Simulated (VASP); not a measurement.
# Al2O3 (R-3c) in VASP: vibrations by perturbation theory with LDA

Aim: the vibrations by perturbation theory of Al2O3 with LDA.

Everything below comes from runs of VASP 6.6.1. Logs are shortened: lines on timing, memory, paths and dates and some standing lists are left out, and cuts for length are marked.

### 1 The cell of the first run

Symmetry: R-3c, No. 167, trigonal system. Conventional cell: a = 4.758 Å, b = 4.758 Å, c = 12.992 Å, α = 90.00°, β = 90.00°, γ = 120.00°. Within 2.5 Å of Al (site symmetry 3) lie 6 O at 1.86 to 1.97 Å. Within 2.9 Å of O (site symmetry 2) lie 4 Al at 1.86 to 1.97 Å and 12 O at 2.52 to 2.87 Å.

### 2 Vibrations by perturbation theory, LDA

INCAR

```
  PREC = Accurate
  ENCUT = 520
  EDIFF = 1E-8
  ISMEAR = 0
  SIGMA = 0.01
  LREAL = F
  LASPH = T
  NELM = 60
  ALGO = Normal
  ISIF = 2
  LWAVE = F
  LCHARG = F
  NBANDS = 35
  IBRION = 8
  NSW = 1
  LEPSILON = T
  KPAR = 4
```

KPOINTS

```
Automatic mesh
0
Gamma
  6 6 6
```

POSCAR

```
Al2O3
1.0
    2.3788962612      1.3734563968      4.3307367652
   -2.3788962612      1.3734563968      4.3307367652
    0.0000000000     -2.7469127936      4.3307367652
Al O
4 6
Direct
    0.3519790028      0.3519790028      0.3519790028
    0.1480209972      0.1480209972      0.1480209972
    0.6480209972      0.6480209972      0.6480209972
    0.8519790028      0.8519790028      0.8519790028
    0.5556391857      0.9443608143      0.2500000000
    0.2500000000      0.5556391857      0.9443608143
    0.9443608143      0.2500000000      0.5556391857
    0.4443608143      0.0556391857      0.7500000000
    0.7500000000      0.4443608143      0.0556391857
    0.0556391857      0.7500000000      0.4443608143
```

Potentials or basis: VASP PAW LDA potentials, release 64 (Al, O).

On the command line:

```sh
> cat potpaw_LDA.64/Al/POTCAR potpaw_LDA.64/O/POTCAR > POTCAR
> mpirun -np 4 vasp_std > vasp.out
```

OUTCAR:

```text
PREC = Accurate
   ENCUT = 520
   EDIFF = 1E-8
   ISMEAR = 0
   LREAL = F
   LASPH = T
   NELM = 60
   ISIF = 2
   IBRION = 8
   NSW = 1
   LEPSILON = T

 ion  position               nearest neighbor table
   1  0.352  0.352  0.352-  10 1.86   8 1.86   9 1.86   5 1.97   7 1.97   6 1.97   2 2.65   3 2.79
                             3 2.79   3 2.79   2 3.22   2 3.22   2 3.22
   2  0.148  0.148  0.148-   9 1.86   8 1.86  10 1.86   5 1.97   7 1.97   6 1.97   1 2.65   4 2.79
                             4 2.79   4 2.79   1 3.22   1 3.22   1 3.22
   3  0.648  0.648  0.648-   7 1.86   5 1.86   6 1.86   8 1.97   9 1.97  10 1.97   4 2.65   1 2.79
                             1 2.79   1 2.79   4 3.22   4 3.22   4 3.22
   4  0.852  0.852  0.852-   6 1.86   5 1.86   7 1.86   8 1.97   9 1.97  10 1.97   3 2.65   2 2.79
                             2 2.79   2 2.79   3 3.22   3 3.22   3 3.22
   5  0.556  0.944  0.250-   3 1.86   4 1.86   1 1.97   2 1.97
   6  0.250  0.556  0.944-   4 1.86   3 1.86   1 1.97   2 1.97
   7  0.944  0.250  0.556-   3 1.86   4 1.86   1 1.97   2 1.97
   8  0.444  0.056  0.750-   1 1.86   2 1.86   3 1.97   4 1.97
   9  0.750  0.444  0.056-   2 1.86   1 1.86   3 1.97   4 1.97
  10  0.056  0.750  0.444-   1 1.86   2 1.86   3 1.97   4 1.97

  LATTYP: Found a trigonal (rhomboedric) cell.
 ALAT       =     5.1284316145
 COS(alpha) =     0.5696598512

  Lattice vectors:

 A1 = (   2.3788962612,   1.3734563968,   4.3307367652)
 A2 = (  -2.3788962612,   1.3734563968,   4.3307367652)
[... 1299 lines left out ...]
  3Y    -0.000118    5.064777    0.000000   -2.162020    2.317920    0.000000    0.000252  -19.587889   -0.000000    1.230893   -0.412708    0.000000   -1.345347    3.330843   -1.869997    1.352779    4.112485    1.940786    0.680638    1.385019   -0.070789    0.365786    1.428337   -0.098627    0.081596    0.933954    0.064638   -0.204458    1.427261    0.033990
  3Z     0.000000    0.000000   -4.545638    0.000000    0.000000    4.894420    0.000000    0.000000  -18.319858    0.000000    0.000000    8.622738    1.234409   -1.571980    2.103388    0.744170    1.855019    2.103388   -1.978579   -0.283040    2.103388    0.000123   -0.095548    1.012724    0.082685    0.047880    1.012724   -0.082808    0.047668    1.012724
  4X     2.317920   -2.162020    0.000000    5.064777   -0.000118    0.000000   -0.412708    1.230893    0.000000  -19.587889    0.000252    0.000000    2.554722    1.804060   -1.161384    4.500546   -0.221925    2.200156    1.773080   -0.894065   -1.038773    1.098031   -0.203837   -0.017695    1.099107    0.366407    0.094261    1.592414    0.080353   -0.076566
  4Y     2.162020    2.317920    0.000000    0.000118    5.064777    0.000000   -1.230893   -0.412708    0.000000   -0.000252  -19.587889    0.000000    1.345347    3.330843   -1.869997   -0.680638    1.385019   -0.070789   -1.352779    4.112485    1.940786   -0.365786    1.428337   -0.098627    0.204458    1.427261    0.033990   -0.081596    0.933954    0.064638
  4Z     0.000000    0.000000    4.894420    0.000000    0.000000   -4.545638    0.000000    0.000000    8.622738    0.000000    0.000000  -18.319858   -1.234409   -1.571980    2.103388    1.978579   -0.283040    2.103388   -0.744170    1.855019    2.103388   -0.000123   -0.095548    1.012724    0.082808    0.047668    1.012724   -0.082685    0.047880    1.012724
  5X     1.101501    0.368930   -0.006087    1.101501   -0.368930    0.006087    2.556057   -1.343886    1.230143    2.556057    1.343886   -1.230143  -17.696770    0.000000    0.000000    4.516932   -1.338188    0.301128    4.516932    1.338188   -0.301128   -0.294997    0.000000    0.000000    0.821393   -0.275701   -1.756307    0.821393    0.275701    1.756307
  5Y     0.204255    1.424563   -0.094434   -0.204255    1.424563   -0.094434   -1.799105    3.332032   -1.571137    1.799105    3.332032   -1.571137    0.000000  -18.259578    5.596099   -1.520889    2.861213   -0.144377    1.520889    2.861213   -0.144377    0.000000    2.042270   -3.548688   -0.297371    0.490846    0.786243    0.297371    0.490846    0.786243
  5Z     0.016154   -0.094867    1.014988   -0.016154   -0.094867    1.014988    1.161469   -1.868880    2.104370   -1.161469   -1.868880    2.104370    0.000000    5.594150  -15.331945    0.276227   -0.187177   -0.503254   -0.276227   -0.187177   -0.503254    0.000000   -3.549562    4.452233   -1.559441    1.128631    2.823752    1.559441    1.128631    2.823752
  6X     1.591994    0.078931    0.084826    1.095601    0.200848    0.078739    1.777083    1.349364    0.745573    4.498993   -0.677350    1.975716    4.513160   -1.523067    0.275599  -18.118876   -0.243703   -4.846364    2.037126    0.089172   -0.025530    0.821630   -0.297234   -1.559060    1.457954    1.012066    3.073254    0.325335    0.010972    0.197248
  6Y    -0.085744    0.934070    0.041945    0.365524    1.430463    0.052489    0.894146    4.111006    1.850904   -0.222131    1.389096   -0.279767   -1.340367    2.864986   -0.188596   -0.243703  -17.837472   -2.798050   -0.093528    5.341019    0.332973   -0.275564    0.490609    1.127886    1.012066    0.289320    1.774344   -0.010698    0.986904   -1.914128
  6Z     0.074080    0.061423    1.014988    0.090234    0.033444    1.014988    1.037763    1.940301    2.104370    2.199232   -0.071421    2.104370    0.300214   -0.145631   -0.503254   -4.844676   -2.797075  -15.331945    0.023987    0.332808   -0.503254   -1.757144    0.786200    2.823752    3.074011    1.774781    4.452233   -0.197702   -1.914831    2.823752
  7X     1.095601   -0.200848   -0.078739    1.591994   -0.078931   -0.084826    4.498993    0.677350   -1.975716    1.777083   -1.349364   -0.745573    4.513160    1.523067   -0.275599    2.037126   -0.089172    0.025530  -18.118876    0.243703    4.846364    0.821630    0.297234    1.559060    0.325335   -0.010972   -0.197248    1.457954   -1.012066   -3.073254
  7Y    -0.365524    1.430463    0.052489    0.085744    0.934070    0.041945    0.222131    1.389096   -0.279767   -0.894146    4.111006    1.850904    1.340367    2.864986   -0.188596    0.093528    5.341019    0.332973    0.243703  -17.837472   -2.798050    0.275564    0.490609    1.127886    0.010698    0.986904   -1.914128   -1.012066    0.289320    1.774344
  7Z    -0.090234    0.033444    1.014988   -0.074080    0.061423    1.014988   -2.199232   -0.071421    2.104370   -1.037763    1.940301    2.104370   -0.300214   -0.145631   -0.503254   -0.023987    0.332808   -0.503254    4.844676   -2.797075  -15.331945    1.757144    0.786200    2.823752    0.197702   -1.914831    2.823752   -3.074011    1.774781    4.452233
  8X     2.556057   -1.343886    1.230143    2.556057    1.343886   -1.230143    1.101501    0.368930   -0.006087    1.101501   -0.368930    0.006087   -0.294997    0.000000    0.000000    0.821393   -0.275701   -1.756307    0.821393    0.275701    1.756307  -17.696770    0.000000    0.000000    4.516932   -1.338188    0.301128    4.516932    1.338188   -0.301128
  8Y    -1.799105    3.332032   -1.571137    1.799105    3.332032   -1.571137    0.204255    1.424563   -0.094434   -0.204255    1.424563   -0.094434    0.000000    2.042270   -3.548688   -0.297371    0.490846    0.786243    0.297371    0.490846    0.786243    0.000000  -18.259578    5.596099   -1.520889    2.861213   -0.144377    1.520889    2.861213   -0.144377
  8Z     1.161469   -1.868880    2.104370   -1.161469   -1.868880    2.104370    0.016154   -0.094867    1.014988   -0.016154   -0.094867    1.014988    0.000000   -3.549562    4.452233   -1.559441    1.128631    2.823752    1.559441    1.128631    2.823752    0.000000    5.594150  -15.331945    0.276227   -0.187177   -0.503254   -0.276227   -0.187177   -0.503254
  9X     1.777083    1.349364    0.745573    4.498993   -0.677350    1.975716    1.591994    0.078931    0.084826    1.095601    0.200848    0.078739    0.821630   -0.297234   -1.559060    1.457954    1.012066    3.073254    0.325335    0.010972    0.197248    4.513160   -1.523067    0.275599  -18.118876   -0.243703   -4.846364    2.037126    0.089172   -0.025530
  9Y     0.894146    4.111006    1.850904   -0.222131    1.389096   -0.279767   -0.085744    0.934070    0.041945    0.365524    1.430463    0.052489   -0.275564    0.490609    1.127886    1.012066    0.289320    1.774344   -0.010698    0.986904   -1.914128   -1.340367    2.864986   -0.188596   -0.243703  -17.837472   -2.798050   -0.093528    5.341019    0.332973
  9Z     1.037763    1.940301    2.104370    2.199232   -0.071421    2.104370    0.074080    0.061423    1.014988    0.090234    0.033444    1.014988   -1.757144    0.786200    2.823752    3.074011    1.774781    4.452233   -0.197702   -1.914831    2.823752    0.300214   -0.145631   -0.503254   -4.844676   -2.797075  -15.331945    0.023987    0.332808   -0.503254
 10X     4.498993    0.677350   -1.975716    1.777083   -1.349364   -0.745573    1.095601   -0.200848   -0.078739    1.591994   -0.078931   -0.084826    0.821630    0.297234    1.559060    0.325335   -0.010972   -0.197248    1.457954   -1.012066   -3.073254    4.513160    1.523067   -0.275599    2.037126   -0.089172    0.025530  -18.118876    0.243703    4.846364
 10Y     0.222131    1.389096   -0.279767   -0.894146    4.111006    1.850904   -0.365524    1.430463    0.052489    0.085744    0.934070    0.041945    0.275564    0.490609    1.127886    0.010698    0.986904   -1.914128   -1.012066    0.289320    1.774344    1.340367    2.864986   -0.188596    0.093528    5.341019    0.332973    0.243703  -17.837472   -2.798050
 10Z    -2.199232   -0.071421    2.104370   -1.037763    1.940301    2.104370   -0.090234    0.033444    1.014988   -0.074080    0.061423    1.014988    1.757144    0.786200    2.823752    0.197702   -1.914831    2.823752   -3.074011    1.774781    4.452233   -0.300214   -0.145631   -0.503254   -0.023987    0.332808   -0.503254    4.844676   -2.797075  -15.331945

 Eigenvectors and eigenvalues of the dynamical matrix
   1 f  =   22.026859 THz   138.398838 2PiTHz  734.736937 cm-1    91.095729 meV
   2 f  =   22.007431 THz   138.276767 2PiTHz  734.088879 cm-1    91.015380 meV
   3 f  =   22.007431 THz   138.276767 2PiTHz  734.088879 cm-1    91.015380 meV
   4 f  =   20.345400 THz   127.833916 2PiTHz  678.649484 cm-1    84.141774 meV
   5 f  =   18.888160 THz   118.677808 2PiTHz  630.041191 cm-1    78.115117 meV
   6 f  =   18.556472 THz   116.593752 2PiTHz  618.977279 cm-1    76.743367 meV
[... 19 lines left out ...]
  26 f  =   11.057010 THz    69.473244 2PiTHz  368.822159 cm-1    45.728099 meV
  27 f  =    9.095210 THz    57.146887 2PiTHz  303.383534 cm-1    37.614747 meV
  28 f/i=    0.005679 THz     0.035679 2PiTHz    0.189415 cm-1     0.023484 meV
  29 f/i=    0.005752 THz     0.036138 2PiTHz    0.191852 cm-1     0.023787 meV
  30 f/i=    0.005752 THz     0.036138 2PiTHz    0.191852 cm-1     0.023787 meV

 MACROSCOPIC STATIC DIELECTRIC TENSOR IONIC CONTRIBUTION
 ------------------------------------------------------
           6.216325    -0.000000     0.000000
          -0.000000     6.216325     0.000000
           0.000000     0.000000     8.220557
 ------------------------------------------------------

 ELASTIC MODULI CONTR FROM IONIC RELAXATION (kBar)
 Direction    XX          YY          ZZ          XY          YZ          ZX
 --------------------------------------------------------------------------------
 XX        -371.2599    160.6301    135.3046     -0.0000    120.5218      0.0000
 YY         160.6301   -371.2599    135.3046      0.0000   -120.5218     -0.0000
 ZZ         135.3046    135.3046   -201.9466     -0.0000     -0.0000     -0.0000
 XY          -0.0000      0.0000     -0.0000   -265.9562      0.0000    119.5921
 YZ         120.5218   -120.5218     -0.0000      0.0000   -140.2059     -0.0000
 ZX           0.0000     -0.0000     -0.0000    119.5921     -0.0000   -138.9481
 --------------------------------------------------------------------------------

 PIEZOELECTRIC TENSOR IONIC CONTR  for field in x, y, z        (C/m^2)
          XX          YY          ZZ          XY          YZ          ZX
  --------------------------------------------------------------------------------
  x     0.00000     0.00000    -0.00000     0.00000    -0.00000     0.00000
  y     0.00000    -0.00000     0.00000     0.00000    -0.00000    -0.00000
  z     0.00000    -0.00000     0.00000     0.00000    -0.00000    -0.00000
```

Run time: 15 min. Hardware: 4 MPI ranks of Intel Xeon Platinum 8375C at 2.90GHz (Ice Lake), shared host; peak memory 0.79 GiB.

What came out:

| Property | Result |
| --- | --- |
| Electronic dielectric tensor (diagonal) | 3.25, 3.25, 3.21 |
| Born charges (mean of the diagonal) | Al +2.94; O -1.96 e |
| Highest phonon frequency at Γ, LO-TO splitting left out | 735 cm⁻¹ |

Phonon frequencies in cm⁻¹ (negative: imaginary):
```csv
q point,frequencies
"(0.000, 0.000, 0.000)",0 0 0 303 369 369 379 379 390 411 425 425 431 431 439 439 518 561 561 565 565 572 592 619 619 630 679 734 734 735
```

Electronic dielectric tensor:
```
3.25 0.00 0.00
0.00 3.25 0.00
0.00 0.00 3.21
```

Born effective charge tensors (e):
atom 1, Al
```
 2.95 -0.03  0.00
 0.03  2.95  0.00
 0.00  0.00  2.92
```
atom 2, Al
```
 2.95  0.03  0.00
-0.03  2.95  0.00
 0.00  0.00  2.92
```
atom 3, Al
```
 2.95 -0.03  0.00
 0.03  2.95  0.00
 0.00  0.00  2.92
```
atom 4, Al
```
 2.95  0.03  0.00
-0.03  2.95  0.00
 0.00  0.00  2.92
```
atom 5, O
```
-2.07  0.00  0.00
 0.00 -1.87  0.25
 0.00  0.34 -1.95
```
atom 6, O
```
-1.92  0.09 -0.22
 0.09 -2.02 -0.13
-0.30 -0.17 -1.95
```
atom 7, O
```
-1.92 -0.09  0.22
-0.09 -2.02 -0.13
 0.30 -0.17 -1.95
```
atom 8, O
```
-2.07  0.00  0.00
 0.00 -1.87  0.25
 0.00  0.34 -1.95
```
atom 9, O
```
-1.92  0.09 -0.22
 0.09 -2.02 -0.13
-0.30 -0.17 -1.95
```
atom 10, O
```
-1.92 -0.09  0.22
-0.09 -2.02 -0.13
 0.30 -0.17 -1.95
```

Caveat: the cell stands under pressure or tension, which shifts response properties.
